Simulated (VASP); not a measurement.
## B3P2: relaxation of cell and atoms with PBE

Crystal: B3P2.

```
B P
1.0
     3.39427    0.00000    0.00000
    -1.69713    2.93952    0.00000
     0.00000    0.00000    5.28093
B P
3 2
Direct
  0.00000 0.00000 0.00000
  0.33333 0.66667 0.64500
  0.66667 0.33333 0.35500
  0.33333 0.66667 0.24500
  0.66667 0.33333 0.75500
```

| Property | Result |
| --- | --- |
| Program | VASP 6.6.1 |
| Task | relaxation of cell and atoms |
| Functional | PBE |
| Potentials or basis | VASP PAW PBE potentials, release 64 (B_h, P) |
| Cutoff | 1230 eV |
| k mesh | 6 × 6 × 4 |
| Occupations | gaussian, width 0.1 eV |
| Spin | no spin polarisation |
| Dipole correction | no |
| Further INCAR settings | ALGO = Normal; EDIFF = 1e-07; IBRION = 2; EDIFFG = -0.04; NSW = 90; ISIF = 3 |

```json
{
  "Relaxed volume": "10.47 Å³/atom",
  "Relaxed cell": "a = 3.072 Å, b = 3.072 Å, c = 6.406 Å, α = 90.00°, β = 90.00°, γ = 120.00°",
  "Space group after relaxing (to 0.1 Å)": "P-3m1 (No. 164)",
  "Energy gained by relaxing": "554.1 meV/atom",
  "Ionic steps": "42",
  "Pressure after relaxing": "-0.3 GPa",
  "Largest force after relaxing": "0.031 eV/Å",
  "Band gap on the k mesh": "zero (an odd number of electrons rules out a gap without spin polarisation)"
}
```

Forces in eV/Å, atoms in the order of the input:
```
B    0.000  0.000  0.000
B    0.000  0.000  0.002
B    0.000  0.000 -0.002
P    0.000  0.000  0.031
P    0.000  0.000 -0.031
```

Stress tensor (GPa, compression positive):
```
-0.45  0.00  0.00
 0.00 -0.45  0.00
 0.00  0.00  0.10
```

The path:
```csv
step,energy change (eV),largest force (eV/Å),pressure (GPa),volume (Å³)
1,0.0000,0.5412,-2.10,52.69
3,-0.1766,1.2379,18.20,47.60
5,-0.5608,0.5717,-2.08,52.71
7,-0.5769,0.4092,0.66,51.79
9,-0.6118,0.1815,-1.84,52.47
11,-0.6237,0.3111,0.86,51.39
13,-0.6763,0.3455,-0.37,50.49
15,-1.0602,1.4063,3.27,46.29
17,-1.0763,1.7743,11.59,45.34
19,-1.1264,1.6191,5.35,46.12
21,-1.1335,1.6433,6.08,46.03
23,-1.1505,1.7590,9.93,45.66
25,-1.2174,1.7830,10.47,45.73
27,-1.5397,1.7834,13.06,46.09
29,-2.3603,1.7198,20.18,47.54
31,-2.6007,0.7634,11.21,49.07
33,-2.7249,0.3375,1.40,52.15
35,-2.7341,0.0802,0.23,52.33
37,-2.7557,0.1746,-0.94,52.65
39,-2.7662,0.0614,-1.82,52.96
41,-2.7693,0.0517,-0.63,52.53
42,-2.7707,0.0314,-0.27,52.36
```

Final structure:
```xyz
5
Lattice="3.0722 0.0000 0.0000 -1.5361 2.6606 0.0000 0.0000 0.0000 6.4061" Properties=species:S:1:pos:R:3 pbc="T T T"
B     0.0000    0.0000    6.4061
B     0.0000    1.7738    3.0437
B     1.5361    0.8869    3.3624
P     0.0000    1.7738    1.1571
P     1.5361    0.8869    5.2490
```

Levels at points of the mesh, in eV from the Fermi level:
```csv
k point,band 6,band 7,band 8,band 9,band 10,band 11,band 12,band 13
"(0.00, 0.00, 0.00)",-0.53,-0.53,0.02,0.02,2.59,2.59,4.69,4.69
"(0.50, 0.00, 0.00)",-6.49,-3.87,-1.35,-1.19,-1.16,0.91,1.70,3.50
"(0.00, 0.00, 0.50)",-0.68,0.81,0.81,0.85,1.29,1.29,4.48,5.52
"(0.50, 0.00, 0.50)",-4.55,-4.26,-3.65,-2.24,-2.02,1.51,2.42,3.89
```

It took 32 min on 1 thread of Intel(R) Xeon(R) Platinum 8259CL CPU @ 2.50GHz (Skylake/Cascade Lake), with other jobs on the host, peak memory 0.35 GiB.

Caveat: a cell axis changed by over 15 % at a fixed basis, so the end point is rough; an odd number of electrons without spin polarisation forces a metal; a magnetic or distorted state may lie lower.
